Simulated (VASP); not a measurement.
# HfC (Fm-3m) in VASP: single point with PBE

Aim: the single point of HfC with PBE.

Everything below comes from runs of VASP 6.6.1. Logs are shortened: lines on timing, memory, paths and dates and some standing lists are left out, and cuts for length are marked.

## Step 1: The cell of the first run

The structure is cubic, space group Fm-3m (No. 225). The conventional cell has a = 4.651 Å, b = 4.651 Å, c = 4.651 Å, α = 90.00°, β = 90.00°, γ = 90.00°. Hf (site symmetry m-3m) has 6 C at 2.33 Å within 3.1 Å. Within 3.1 Å of C (site symmetry m-3m) lie 6 Hf at 2.33 Å.

## Step 2: Single point, PBE

POSCAR reads:

```
HfC
1.0
    0.0000000000      2.3256492556      2.3256492556
    2.3256492556      0.0000000000      2.3256492556
    2.3256492556      2.3256492556      0.0000000000
Hf C
1 1
Direct
    0.0000000000      0.0000000000      0.0000000000
    0.5000000000      0.5000000000      0.5000000000
```

INCAR.step1 reads:

```
PREC = Accurate
ENCUT = 520
EDIFF = 1E-6
ISMEAR = 0
SIGMA = 0.1
LREAL = F
LASPH = T
NELM = 120
ALGO = Normal
ISIF = 2
LWAVE = F
LCHARG = T
LMAXMIX = 4
GGA = PE
NBANDS = 14
GGA_COMPAT = F
NEDOS = 2001
LORBIT = 11
```

KPOINTS.step1 reads:

```
Automatic mesh
0
Gamma
  16 16 16
```

INCAR.step2 reads:

```
PREC = Accurate
ENCUT = 520
EDIFF = 1E-6
ISMEAR = -5
SIGMA = 0.1
LREAL = F
LASPH = T
NELM = 120
ALGO = Normal
ISIF = 2
LWAVE = F
LCHARG = F
LMAXMIX = 4
GGA = PE
LORBIT = 11
NBANDS = 14
NEDOS = 1001
ICHARG = 11
GGA_COMPAT = F
```

KPOINTS.step2 reads:

```
Automatic mesh
0
Gamma
  24 24 24
```

Potentials or basis: VASP PAW PBE potentials, release 64 (Hf_pv, C).

Started as:

```
$ cat potpaw_PBE.64/Hf_pv/POTCAR potpaw_PBE.64/C/POTCAR > POTCAR
$ cp INCAR.step1 INCAR
$ cp KPOINTS.step1 KPOINTS
$ mpirun -np 1 vasp_std > vasp.out
$ cp INCAR.step2 INCAR
$ cp KPOINTS.step2 KPOINTS
$ mpirun -np 1 vasp_std > vasp.out
```

OUTCAR:

```text
PREC = Accurate
   ENCUT = 520
   EDIFF = 1E-6
   ISMEAR = -5
   LREAL = F
   LASPH = T
   NELM = 120
   ISIF = 2
   GGA = PE
   LORBIT = 11
   ICHARG = 11

 ion  position               nearest neighbor table
   1  0.000  0.000  0.000-   2 2.33   2 2.33   2 2.33   2 2.33   2 2.33   2 2.33
   2  0.500  0.500  0.500-   1 2.33   1 2.33   1 2.33   1 2.33   1 2.33   1 2.33

  LATTYP: Found a face centered cubic cell.
 ALAT       =     4.6512985112

  Lattice vectors:

 A1 = (   0.0000000000,   2.3256492556,   2.3256492556)
 A2 = (   2.3256492556,   0.0000000000,   2.3256492556)
 A3 = (   2.3256492556,   2.3256492556,   0.0000000000)

Analysis of symmetry for initial positions (statically):
=====================================================================
 Subroutine PRICEL returns:
 Original cell was already a primitive cell.

 Routine SETGRP: Setting up the symmetry group for a
 face centered cubic supercell.

 Subroutine GETGRP returns: Found 48 space group operations
 (whereof 48 operations were pure point group operations)
 out of a pool of 48 trial point group operations.

The static configuration has the point symmetry O_h .

Analysis of symmetry for dynamics (positions and initial velocities):
=====================================================================
 Subroutine PRICEL returns:
 Original cell was already a primitive cell.

 Routine SETGRP: Setting up the symmetry group for a
 face centered cubic supercell.

 Subroutine GETGRP returns: Found 48 space group operations
 (whereof 48 operations were pure point group operations)
 out of a pool of 48 trial point group operations.

The dynamic configuration has the point symmetry O_h .

 Subroutine INISYM returns: Found 48 space group operations
 (whereof 48 operations are pure point group operations),
 and found     1 'primitive' translations

----------------------------------------------------------------------------------------

                                     Primitive cell

  volume of cell :      25.1572

  direct lattice vectors                    reciprocal lattice vectors
     0.000000000  2.325649256  2.325649256    -0.214993727  0.214993727  0.214993727
     2.325649256  0.000000000  2.325649256     0.214993727 -0.214993727  0.214993727
     2.325649256  2.325649256  0.000000000     0.214993727  0.214993727 -0.214993727

  length of vectors
     3.288964719  3.288964719  3.288964719     0.372380058  0.372380058  0.372380058

  position of ions in fractional coordinates (direct lattice)
     0.000000000  0.000000000  0.000000000
     0.500000000  0.500000000  0.500000000

  ion indices of the primitive-cell ions
   primitive index   ion index
                 1           1
                 2           2

----------------------------------------------------------------------------------------

 KPOINTS: Automatic mesh

Automatic generation of k-mesh.
 Grid dimensions read from file:
 generate k-points for:   24   24   24

 Generating k-lattice:

  Cartesian coordinates                     Fractional coordinates (reciprocal lattice)
    -0.008958072  0.008958072  0.008958072     0.041666667  0.000000000  0.000000000
     0.008958072 -0.008958072  0.008958072     0.000000000  0.041666667  0.000000000
     0.008958072  0.008958072 -0.008958072     0.000000000  0.000000000  0.041666667

  Length of vectors
     0.015515836  0.015515836  0.015515836

  Shift w.r.t. Gamma in fractional coordinates (k-lattice)
     0.000000000  0.000000000  0.000000000

 TETIRR: Found   1864 inequivalent tetrahedra from    82944

 Subroutine IBZKPT returns following result:
 ===========================================

 Found    413 irreducible k-points:

 Following reciprocal coordinates:
            Coordinates               Weight
  0.000000  0.000000  0.000000      1.000000
  0.041667  0.000000  0.000000      8.000000
  0.083333  0.000000  0.000000      8.000000
  0.125000  0.000000  0.000000      8.000000
  0.166667  0.000000  0.000000      8.000000
  0.208333  0.000000  0.000000      8.000000
[... 16 lines left out ...]
  0.416667  0.041667  0.000000     24.000000
  0.458333  0.041667  0.000000     24.000000
 [... further k-points ...]
   k-points           NKPTS =    413   k-points in BZ     NKDIM =    413   number of bands    NBANDS=     14
   number of dos      NEDOS =   1001   number of ions     NIONS =      2
   total plane-waves  NPLWV =  13824
   dimension x,y,z NGX =    24 NGY =   24 NGZ =   24
   dimension x,y,z NGXF=    48 NGYF=   48 NGZF=   48
   ions per type =               1   1
   NGX,Y,Z   is equivalent  to a cutoff of  12.13, 12.13, 12.13 a.u.
   NGXF,Y,Z  is equivalent  to a cutoff of  24.26, 24.26, 24.26 a.u.
 SYSTEM =  unknown system
   PREC   = accura    normal or accurate (medium, high low for compatibility)
   ISTART =      0    job   : 0-new  1-cont  2-samecut
   ICHARG =     11    charge: 1-file 2-atom 10-const
   ISPIN  =      1    spin polarized calculation?
   LNONCOLLINEAR =      F non collinear calculations
   LSORBIT =      F    spin-orbit coupling
   LASPH  =      T    aspherical Exc in radial PAW
   ENCUT  =  520.0 eV  38.22 Ry    6.18 a.u.   6.12  6.12  6.12*2*pi/ulx,y,z
   NELM   =    120;   NELMIN=  2; NELMDL=  0     # of ELM steps
   EDIFF  = 0.1E-05   stopping-criterion for ELM
   LREAL  =      F    real-space projection
   EDIFFG = 0.1E-04   stopping-criterion for IOM
   NSW    =      0    number of steps for IOM
   IBRION =     -1    ionic relax: 0-MD 1-quasi-New 2-CG
   NFREE  =      0    steps in history (QN), initial steepest desc. (CG)
   ISIF   =      2    stress and relaxation
   ISYM   =      2    0-nonsym 1-usesym 2-fastsym
   POTIM  = 0.5000    time-step for ionic-motion
   TEBEG  =    0.0;   TEEND  =   0.0 temperature during run
   PSTRESS=    0.0 pullay stress
   NELECT =      14.0000    total number of electrons
   NUPDOWN=      -1.0000    fix difference up-down
   EMIN   =  10.00;   EMAX   =-10.00  energy-range for DOS
   EFERMI =   0.00;   METHOD = LEGACY
   ISMEAR =    -5;   SIGMA  =   0.10  broadening in eV -4-tet -1-fermi 0-gaus
   EFERMI_NEDOS =   21; number of points for ismear=-14 and -15
   IALGO  =     38    algorithm
   IMIX   =      4    mixing-type and parameters
     AMIX     =   0.40;   BMIX     =  1.00
     AMIX_MAG =   1.60;   BMIX_MAG =  1.00
  volume/ion in A,a.u.               =      12.58        84.88
  Fermi-wavevector in a.u.,A,eV,Ry     =   1.346573  2.544654 24.670891  1.813259
  Thomas-Fermi vector in A             =   2.474394
   LORBIT       =     11    0 simple, 1 ext, 2 COOP (PROOUT), +10 PAW based schemes
   GGA     = PE    functional components
   LHFCALC =     F    Hartree Fock is set to
   AEXX    =    0.0000 exact exchange contribution
   IVDW    =     0    specifies the selected vdW correction
   LEPSILON=     F    determine dielectric tensor
   LRPA    =     F    only Hartree local field effects (RPA)
 non-spin polarized calculation
 Fermi weights with tetrahedron method with Bloechl corrections
  energy-cutoff  :      520.00
  volume of cell :       25.16
 maximum number of plane-waves:       700

 number of electron      14.0000000 magnetization

 Free energy of the ion-electron system (eV)
  ---------------------------------------------------
  ext. energy  EPLUGINS =         0.00000000
  ---------------------------------------------------
  free energy    TOTEN  =       -21.04590083 eV

  energy without entropy =      -21.04590083  energy(sigma->0) =      -21.04590083

 E-fermi :   5.9518     XC(G=0): -12.2811

 val. band max:        5.9803084065   @ k =   0.1250   0.0833   0.0000
 cond. band min:       5.8416040538   @ k =   0.2083   0.2083   0.0000
 fundamental gap:     -0.1387043528
 Fermi energy:         5.9518013624

 k-point     1 :       0.0000    0.0000    0.0000
  band No.  band energies     occupation
      1     -23.6297      2.00000
      2     -23.6297      2.00000
      3     -23.6297      2.00000
      4      -6.3579      2.00000
      5       6.9466      0.00000
      6       6.9466      0.00000
      7       6.9466      0.00000
      8       7.3380      0.00000
      9       7.3380      0.00000
     10       7.3380      0.00000
     11       9.3348      0.00000
     12       9.3348      0.00000
     13      12.7653      0.00000
     14      16.9452      0.00000

 k-point     2 :       0.0417    0.0000    0.0000
  band No.  band energies     occupation
      1     -23.6420      2.00000
      2     -23.6309      2.00000
      3     -23.6309      2.00000
      4      -6.3141      2.00000
      5       6.5198     -0.20796
      6       6.6742      0.00000
      7       6.6742      0.00000
      8       7.4655      0.00000
      9       7.4655      0.00000
     10       7.6510      0.00000
     11       9.5704      0.00000
     12       9.5704      0.00000
     13      12.8685      0.00000
     14      17.0703      0.00000

 k-point     3 :       0.0833    0.0000    0.0000
  band No.  band energies     occupation
      1     -23.6778      2.00000
      2     -23.6343      2.00000
      3     -23.6343      2.00000
      4      -6.1840      2.00000
      5       5.8625      1.66059
      6       6.1766      0.19885
      7       6.1766     -0.03900
      8       7.6568      0.00000
      9       7.6568      0.00000
     10       7.9910      0.00000
     11      10.1472      0.00000
     12      10.1472      0.00000
     13      13.1582      0.00000
     14      17.4334      0.00000
[... 324 lines left out ...]
 k-point    23 :       0.4167    0.0417    0.0000
  band No.  band energies     occupation
      1     -24.2419      2.00000
      2     -23.6993      2.00000
      3     -23.6946      2.00000
      4      -3.2598      2.00000
      5       0.5701      2.00000
      6       3.1196      2.00000
      7       3.2352      2.00000
      8      10.0641      0.00000
      9      10.9308      0.00000
     10      10.9422      0.00000
     11      13.9948      0.00000
     12      15.9986      0.00000
     13      16.7553      0.00000
     14      19.6524      0.00000

 k-point    24 :       0.4583    0.0417    0.0000
  band No.  band energies     occupation
      1     -24.2795      2.00000
      2     -23.7013      2.00000
      3     -23.7010      2.00000
      4      -2.8819      2.00000
      5       0.1252      2.00000
      6       3.0151      2.00000
      7       3.0857      2.00000
      8      10.5786      0.00000
      9      11.2046      0.00000
     10      11.3734      0.00000
     11      13.3069      0.00000
     12      16.6438      0.00000
     13      17.1960      0.00000
     14      19.6087      0.00000

 [... further k-points ...]
[... 5 lines left out ...]
  --------------------------------------------------------------------------------------
  -------------------------------------------------------------------------------------
  Total       -0.1023668     -0.1023668     -0.1023668      0.0000000     -0.0000000     -0.0000000
  in kB       -6.5193907     -6.5193907     -6.5193907      0.0000000     -0.0000000     -0.0000000
  external PRESSURE =      -6.5193907 kB  Pullay stress =       0.0000000 kB

 VOLUME and BASIS-vectors are now :
 -----------------------------------------------------------------------------
  energy-cutoff  :      520.00
  volume of cell :       25.16
      direct lattice vectors                 reciprocal lattice vectors
     0.000000000  2.325649256  2.325649256    -0.214993727  0.214993727  0.214993727
     2.325649256  0.000000000  2.325649256     0.214993727 -0.214993727  0.214993727
     2.325649256  2.325649256  0.000000000     0.214993727  0.214993727 -0.214993727

 POSITION                                       TOTAL-FORCE (eV/Angst)
 -----------------------------------------------------------------------------------
      0.00000      0.00000      0.00000         0.000000     -0.000000      0.000000
      2.32565      2.32565      2.32565         0.000000      0.000000     -0.000000
 -----------------------------------------------------------------------------------
    total drift:                                0.000000     -0.000000     -0.000000

  FREE ENERGIE OF THE ION-ELECTRON SYSTEM (eV)
  ---------------------------------------------------
  free  energy   TOTEN  =       -21.0459008281 eV

  energy  without entropy=      -21.0459008281  energy(sigma->0) =      -21.04590083

 total charge

# of ion       s       p       d       tot
------------------------------------------
    1        0.311   6.618   1.660   8.588
    2        0.873   1.514   0.000   2.387
--------------------------------------------------
tot          1.184   8.132   1.660  10.975
```

It took 56 s on 1 thread of Intel Xeon 8481C, shared host; peak memory 0.26 GiB.

Results:

* Valence electrons inside the program's atomic spheres: Hf 8.59; C 2.39

Caveat: spin-orbit coupling is left out, which moves the levels of the heavy elements.
